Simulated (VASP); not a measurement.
# ZrSi15C15 (a cell with a defect) in VASP: notebook

ZrSi15C15 (a cell with a defect) is run at these levels: PBE; tasks: single point.

Everything below comes from runs of VASP 6.6.1. Logs are shortened: lines on timing, memory, paths and dates and some standing lists are left out, and cuts for length are marked.

## (1) The cell of the first run

The cell holds a defect, 31 atoms: a = 6.188 Å, b = 6.188 Å, c = 10.129 Å, α = 90.00°, β = 90.00°, γ = 120.00°.

## (2) Single point, PBE

INCAR reads:

```
SYSTEM = ZrSi15C15
PREC     = Accurate       ! precision mode
ENCUT    = 520            ! plane-wave cutoff, eV
EDIFF    = 1E-6           ! SCF threshold, eV
ISMEAR   = -1             ! smearing method
SIGMA    = 0.01           ! smearing width, eV
LREAL    = Auto         
LASPH    = .True.         ! aspherical terms in the spheres
NELM     = 120            ! most SCF steps
ALGO     = Normal         ! electronic algorithm
ISIF     = 2              ! what is computed and relaxed
LWAVE    = .False.        ! write WAVECAR
LCHARG   = .True.         ! write CHGCAR
GGA      = PE             ! functional
LELF     = .True.         ! ELF
LVHAR    = .True.       
NBANDS   = 87             ! bands
GGA_COMPAT= .False.
```

KPOINTS reads:

```
regular mesh
0
Gamma
  1 1 1
  0 0 0
```

POSCAR reads:

```
ZrSi15C15
1.0
    6.1879230300      0.0000000600      0.0000000000
   -3.0939615600      5.3588985100      0.0000000000
    0.0000000000      0.0000000000     10.1287833600
Si Zr C
15 1 15
Direct
    0.3249026748      0.1728181601      0.9341542477
   -0.0200532435     -0.0120983815      0.6883531568
   -0.0022675855     -0.0042969651      0.1858751375
    0.3319861146      0.6708330030      0.9396601410
    0.2021833766      0.7920758305      0.4243349717
    0.0029911969      0.4963249434      0.6960416419
    0.0027034839      0.4848841595      0.1885068455
    0.8257228623      0.1618227979      0.9393589202
    0.6931720021      0.3749901131      0.4372512317
    0.4930701051      0.0109668004      0.6881634992
    0.4983646570      0.0091569135      0.1833925096
    0.8325103998      0.6599630397      0.9445423660
    0.6916890272      0.8841908369      0.4238991839
    0.5218791957      0.5276979893      0.6919800484
    0.4926966655      0.5013459325      0.1867694206
    0.1951408121      0.2865725084      0.4751393952
    0.3258739101      0.1829178102      0.7354765854
    0.1683113978      0.3165249326      0.2420715216
   -0.0062675496     -0.0070893299     -0.0026501702
    0.3384604210      0.6795734185      0.7492634337
    0.1670177226      0.8191513577      0.2450933061
    0.0069232043      0.4898726846      0.5069959360
   -0.0004706478      0.4920014804      0.0022874416
    0.8211135891      0.1614275675      0.7531296434
    0.6702445592      0.3474450871      0.2495210836
    0.4897299697      0.0388212186      0.4977530687
    0.4909918022      0.0072229341     -0.0046565316
    0.8425536523      0.6593198104      0.7604457245
    0.6601720632      0.8416817284      0.2372781522
    0.5980110406      0.5943775494      0.5099665790
    0.4973601366      0.5038192019     -0.0027494911
```

Potentials or basis: VASP PAW PBE potentials, release 64 (Si, Zr_sv, C).

On the command line:

```sh
> cat potpaw_PBE.64/Si/POTCAR potpaw_PBE.64/Zr_sv/POTCAR potpaw_PBE.64/C/POTCAR > POTCAR
> mpirun -np 1 vasp_gam > vasp.out
```

OUTCAR:

```text
SYSTEM = ZrSi15C15
   PREC = Accurate
   ENCUT = 520
   EDIFF = 1E-6
   ISMEAR = -1
   LREAL = Auto
   LASPH = .True.
   NELM = 120
   ISIF = 2
   GGA = PE

 ion  position               nearest neighbor table
   1  0.325  0.173  0.934-  27 1.88  31 1.89  19 1.89  17 2.01  10 3.06   8 3.06   4 3.06  12 3.08
                             3 3.10   2 3.10  11 3.10  15 3.11  14 3.11  12 3.11   4 3.13   8 3.13
   2  0.980  0.988  0.688-  24 1.90  28 1.91  17 1.92  16 2.72  14 2.84   6 3.08  10 3.09   8 3.09
                             1 3.10  13 3.10  10 3.11   6 3.12  12 3.14
   3  0.998  0.996  0.186-  18 1.81  29 1.88  19 1.91  21 1.95  13 2.93   7 3.01  12 3.04  11 3.06
                             8 3.09  15 3.09   1 3.10  15 3.10  11 3.13  16 3.33
   4  0.332  0.671  0.940-  31 1.87  27 1.89  23 1.89  20 1.93   6 3.03   8 3.05  12 3.06   1 3.06
                            11 3.06  15 3.07   7 3.08  14 3.08   1 3.13  12 3.13  10 3.13   8 3.14
   5  0.202  0.792  0.424-  26 1.83  22 1.84  21 1.85  13 2.79   9 2.91   7 2.91  11 2.94  16 3.12
                            10 3.13  16 3.15
   6  0.003  0.496  0.696-  28 1.85  20 1.88  24 1.89  22 1.92   4 3.03   8 3.05   2 3.08  14 3.08
                            10 3.08  12 3.09  16 3.11   9 3.11  10 3.11   2 3.12  14 3.12
   7  0.003  0.485  0.189-  18 1.87  21 1.88  23 1.89  25 1.89   5 2.91  15 2.98   3 3.01   9 3.03
                            11 3.04   8 3.06   4 3.08  12 3.09
   8  0.826  0.162  0.939-  23 1.88  27 1.88  24 1.89  19 1.90  11 3.03   4 3.05   6 3.05   1 3.06
                             7 3.06  12 3.06   3 3.09   2 3.09  10 3.11  12 3.13   1 3.13   4 3.14
   9  0.693  0.375  0.437-  22 1.84  30 1.88  25 1.91  26 1.92  16 2.87   5 2.91   7 3.03  13 3.04
                            15 3.09   6 3.11  14 3.11  16 3.43
  10  0.493  0.011  0.688-  24 1.88  17 1.88  20 1.88  26 1.94   1 3.06   6 3.08  14 3.08   2 3.09
                             2 3.11   8 3.11   6 3.11  14 3.11   5 3.13   4 3.13
  11  0.498  0.009  0.183-  29 1.85  21 1.89  27 1.91  25 1.93   5 2.94  13 2.98   8 3.03   7 3.04
                             3 3.06   4 3.06  15 3.06   1 3.10  15 3.13   3 3.13
  12  0.833  0.660  0.945-  19 1.86  28 1.87  31 1.88  23 1.89   3 3.04  14 3.06  15 3.06   4 3.06
                             8 3.06   1 3.08   7 3.09   6 3.09   1 3.11   8 3.13   4 3.13   2 3.14
  13  0.692  0.884  0.424-  30 1.81  29 1.90  26 2.06   5 2.79  16 2.90   3 2.93  11 2.98   9 3.04
                             2 3.10  16 3.47
  14  0.522  0.528  0.692-  28 1.86  20 1.89  30 1.90  17 1.91   2 2.84  16 2.85  12 3.06   6 3.08
                             4 3.08  10 3.08   1 3.11   9 3.11  10 3.11   6 3.12
  15  0.493  0.501  0.187-  18 1.83  25 1.89  29 1.89  31 1.92   7 2.98  12 3.06  11 3.06   4 3.07
                             9 3.09   3 3.09   3 3.10   1 3.11  11 3.13  16 3.35
  16  0.195  0.287  0.475-  22 2.12  30 2.28  18 2.38   2 2.72  14 2.85   9 2.87  13 2.90  26 2.92
                            17 2.92   6 3.11   5 3.12   5 3.15   3 3.33  15 3.35   9 3.43  13 3.47
  17  0.326  0.183  0.735-  10 1.88  14 1.91   2 1.92   1 2.01  16 2.92
  18  0.168  0.317  0.242-   3 1.81  15 1.83   7 1.87  16 2.38
  19  0.994  0.993  0.997-  12 1.86   1 1.89   8 1.90   3 1.91
  20  0.338  0.680  0.749-   6 1.88  10 1.88  14 1.89   4 1.93
  21  0.167  0.819  0.245-   5 1.85   7 1.88  11 1.89   3 1.95
  22  0.007  0.490  0.507-   9 1.84   5 1.84   6 1.92  16 2.12
  23  1.000  0.492  0.002-   8 1.88   7 1.89  12 1.89   4 1.89
  24  0.821  0.161  0.753-  10 1.88   8 1.89   6 1.89   2 1.90
  25  0.670  0.347  0.250-  15 1.89   7 1.89   9 1.91  11 1.93
  26  0.490  0.039  0.498-   5 1.83   9 1.92  10 1.94  13 2.06  16 2.92
  27  0.491  0.007  0.995-   1 1.88   8 1.88   4 1.89  11 1.91
  28  0.843  0.659  0.760-   6 1.85  14 1.86  12 1.87   2 1.91
  29  0.660  0.842  0.237-  11 1.85   3 1.88  15 1.89  13 1.90
  30  0.598  0.594  0.510-  13 1.81   9 1.88  14 1.90  16 2.28
  31  0.497  0.504  0.997-   4 1.87  12 1.88   1 1.89  15 1.92

  LATTYP: Found a hexagonal cell.
 ALAT       =     6.1879230300
 C/A-ratio  =     1.6368631786

  Lattice vectors:

 A1 = (   6.1879230300,   0.0000000600,   0.0000000000)
 A2 = (  -3.0939615600,   5.3588985100,   0.0000000000)
 A3 = (   0.0000000000,   0.0000000000,  10.1287833600)

Analysis of symmetry for initial positions (statically):
=====================================================================
 Subroutine PRICEL returns:
 Original cell was already a primitive cell.

 Routine SETGRP: Setting up the symmetry group for a
 hexagonal supercell.

 Subroutine GETGRP returns: Found  1 space group operations
 (whereof  1 operations were pure point group operations)
 out of a pool of 24 trial point group operations.

The static configuration has the point symmetry C_1 .

Analysis of symmetry for dynamics (positions and initial velocities):
=====================================================================
 Subroutine PRICEL returns:
 Original cell was already a primitive cell.

 Routine SETGRP: Setting up the symmetry group for a
 hexagonal supercell.

 Subroutine GETGRP returns: Found  1 space group operations
 (whereof  1 operations were pure point group operations)
 out of a pool of 24 trial point group operations.

[... 99 lines left out ...]
    -0.000000002  0.186605511  0.000000000     0.000000000  1.000000000  0.000000000
     0.000000000  0.000000000  0.098728541     0.000000000  0.000000000  1.000000000

  Length of vectors
     0.186605511  0.186605511  0.098728541

  Shift w.r.t. Gamma in fractional coordinates (k-lattice)
     0.000000000  0.000000000  0.000000000

 Subroutine IBZKPT returns following result:
 ===========================================

 Found      1 irreducible k-points:

 Following reciprocal coordinates:
            Coordinates               Weight
  0.000000  0.000000  0.000000      1.000000
   k-points           NKPTS =      1   k-points in BZ     NKDIM =      1   number of bands    NBANDS=     87
   number of dos      NEDOS =    301   number of ions     NIONS =     31
   total plane-waves  NPLWV = 184320
   dimension x,y,z NGX =    48 NGY =   48 NGZ =   80
   dimension x,y,z NGXF=    96 NGYF=   96 NGZF=  160
   ions per type =              15   1  15
   NGX,Y,Z   is equivalent  to a cutoff of  12.90, 12.90, 13.13 a.u.
   NGXF,Y,Z  is equivalent  to a cutoff of  25.79, 25.79, 26.26 a.u.
 SYSTEM =  ZrSi15C15
   PREC   = accura    normal or accurate (medium, high low for compatibility)
   ISTART =      0    job   : 0-new  1-cont  2-samecut
   ICHARG =      2    charge: 1-file 2-atom 10-const
   ISPIN  =      1    spin polarized calculation?
   LNONCOLLINEAR =      F non collinear calculations
   LSORBIT =      F    spin-orbit coupling
   LASPH  =      T    aspherical Exc in radial PAW
   ENCUT  =  520.0 eV  38.22 Ry    6.18 a.u.  11.51 11.51 18.83*2*pi/ulx,y,z
   NELM   =    120;   NELMIN=  2; NELMDL= -5     # of ELM steps
   EDIFF  = 0.1E-05   stopping-criterion for ELM
   LREAL  =      T    real-space projection
   EDIFFG = 0.1E-04   stopping-criterion for IOM
   NSW    =      0    number of steps for IOM
   IBRION =     -1    ionic relax: 0-MD 1-quasi-New 2-CG
   NFREE  =      0    steps in history (QN), initial steepest desc. (CG)
   ISIF   =      2    stress and relaxation
   ISYM   =      2    0-nonsym 1-usesym 2-fastsym
   POTIM  = 0.5000    time-step for ionic-motion
   TEBEG  =    0.0;   TEEND  =   0.0 temperature during run
   PSTRESS=    0.0 pullay stress
   NELECT =     132.0000    total number of electrons
   NUPDOWN=      -1.0000    fix difference up-down
   EMIN   =  10.00;   EMAX   =-10.00  energy-range for DOS
   EFERMI =   0.00;   METHOD = LEGACY
   ISMEAR =    -1;   SIGMA  =   0.01  broadening in eV -4-tet -1-fermi 0-gaus
   EFERMI_NEDOS =   21; number of points for ismear=-14 and -15
   IALGO  =     38    algorithm
   IMIX   =      4    mixing-type and parameters
     AMIX     =   0.40;   BMIX     =  1.00
     AMIX_MAG =   1.60;   BMIX_MAG =  1.00
  volume/ion in A,a.u.               =      10.83        73.12
  Fermi-wavevector in a.u.,A,eV,Ry     =   1.199150  2.266065 19.564648  1.437961
  Thomas-Fermi vector in A             =   2.335020
   LORBIT       =      0    0 simple, 1 ext, 2 COOP (PROOUT), +10 PAW based schemes
   GGA     = PE    functional components
   LHFCALC =     F    Hartree Fock is set to
   AEXX    =    0.0000 exact exchange contribution
   IVDW    =     0    specifies the selected vdW correction
   LEPSILON=     F    determine dielectric tensor
   LRPA    =     F    only Hartree local field effects (RPA)
 non-spin polarized calculation
  energy-cutoff  :      520.00
  volume of cell :      335.88
 maximum number of plane-waves:      4519
 NGX is ok and might be reduce to    48
   NGX = 23   NGY = 23   NGZ = 37

 number of electron     132.0000000 magnetization

 Free energy of the ion-electron system (eV)
  ---------------------------------------------------
  ext. energy  EPLUGINS =         0.00000000
  ---------------------------------------------------
  free energy    TOTEN  =      -214.37901985 eV

  energy without entropy =     -214.37901985  energy(sigma->0) =     -214.37901985

 E-fermi :   9.5456     XC(G=0): -11.2661

 val. band max:        9.2010753644   @ k =   0.0000   0.0000   0.0000
 cond. band min:       9.8679547062   @ k =   0.0000   0.0000   0.0000
 fundamental gap:      0.6668793418
 Fermi energy:         9.5455834109

 k-point     1 :       0.0000    0.0000    0.0000
  band No.  band energies     occupation
      1     -39.5138      2.00000
      2     -17.9361      2.00000
      3     -17.6259      2.00000
      4     -17.4810      2.00000
      5      -7.0773      2.00000
      6      -5.9635      2.00000
[... 70 lines left out ...]
     77      12.1864      0.00000
     78      12.2992      0.00000
 [bands above 78 left out]

------------------------ aborting loop because EDIFF is reached ----------------------------------------

  FORCE on cell =-STRESS in cart. coord.  units (eV):
  Direction    XX          YY          ZZ          XY          YZ          ZX
  --------------------------------------------------------------------------------------
  -------------------------------------------------------------------------------------
  Total       16.1117285     17.5571709     -0.6664313      3.5550539      6.0441879     -1.9931609
  in kB       76.8555081     83.7504984     -3.1789835     16.9581728     28.8317377     -9.5076947
  external PRESSURE =      52.4756743 kB  Pullay stress =       0.0000000 kB

 VOLUME and BASIS-vectors are now :
 -----------------------------------------------------------------------------
  energy-cutoff  :      520.00
  volume of cell :      335.88
      direct lattice vectors                 reciprocal lattice vectors
     6.187923030  0.000000060  0.000000000     0.161605112  0.093302757  0.000000000
    -3.093961560  5.358898510  0.000000000    -0.000000002  0.186605511  0.000000000
     0.000000000  0.000000000 10.128783360     0.000000000  0.000000000  0.098728541

 POSITION                                       TOTAL-FORCE (eV/Angst)
 -----------------------------------------------------------------------------------
      1.47578      0.92612      9.46185         0.047651      0.033027     -0.009760
      3.00731      5.29406      6.97218         0.198624      0.449545     -0.053868
      3.09322      5.33587      1.88269         0.014046      0.041913     -0.000067
     -0.02123      3.59493      9.51761         0.018690      0.018787      0.008862
     -1.19956      4.24465      4.29800        -0.284147      0.228119      0.071984
     -1.51710      2.65975      7.05006        -0.063491      0.097020      0.002558
[... 23 lines left out ...]
      1.86147      3.18521      5.16534        -0.941527     -1.731822     -0.674056
      1.51883      2.69992     10.10093         0.055566      0.044267     -0.019315
 -----------------------------------------------------------------------------------
    total drift:                                0.010962      0.006674      0.007434

  FREE ENERGIE OF THE ION-ELECTRON SYSTEM (eV)
  ---------------------------------------------------
  free  energy   TOTEN  =      -214.3790198509 eV

  energy  without entropy=     -214.3790198509  energy(sigma->0) =     -214.37901985
```

Wall time 2.7 min (1 thread of Intel Xeon 8259CL, shared host); peak memory 0.41 GiB.

What came out:

| Property | Result |
| --- | --- |
| Free energy | -214.3790 eV |
| Pressure | 5.2 GPa |
| Largest force | 2.083 eV/Å |
| Band gap on the k mesh | 0.67 eV |

Forces on the atoms (eV/Å):
```
Si   0.048  0.033 -0.010
Si   0.199  0.450 -0.054
Si   0.014  0.042  0.000
Si   0.019  0.019  0.009
Si  -0.284  0.228  0.072
Si  -0.063  0.097  0.003
Si   0.004  0.047  0.024
Si   0.016  0.029  0.040
Si   0.162 -0.152 -0.070
Si   0.020  0.076  0.103
Si   0.046 -0.046  0.040
Si   0.010  0.126 -0.058
Si   0.216 -0.454  0.168
Si   0.056  0.021  0.103
Si   0.057  0.025 -0.009
Zr   0.055  0.463  0.015
C    0.175  0.183  0.330
C    0.028  0.083 -0.046
C    0.022  0.067  0.037
C    0.024  0.016 -0.029
C   -0.020  0.032 -0.001
C   -0.222  0.034 -0.055
C   -0.022  0.055 -0.037
C   -0.034  0.115  0.077
C    0.042 -0.079  0.004
C    0.200 -0.095  0.111
C    0.047 -0.018  0.043
C    0.024  0.320 -0.158
C    0.050 -0.030  0.042
C   -0.942 -1.732 -0.674
C    0.056  0.044 -0.019
```

Caveat: the k points lie up to 1.17 Å⁻¹ apart.

(Part 1 of 2 ends here.)
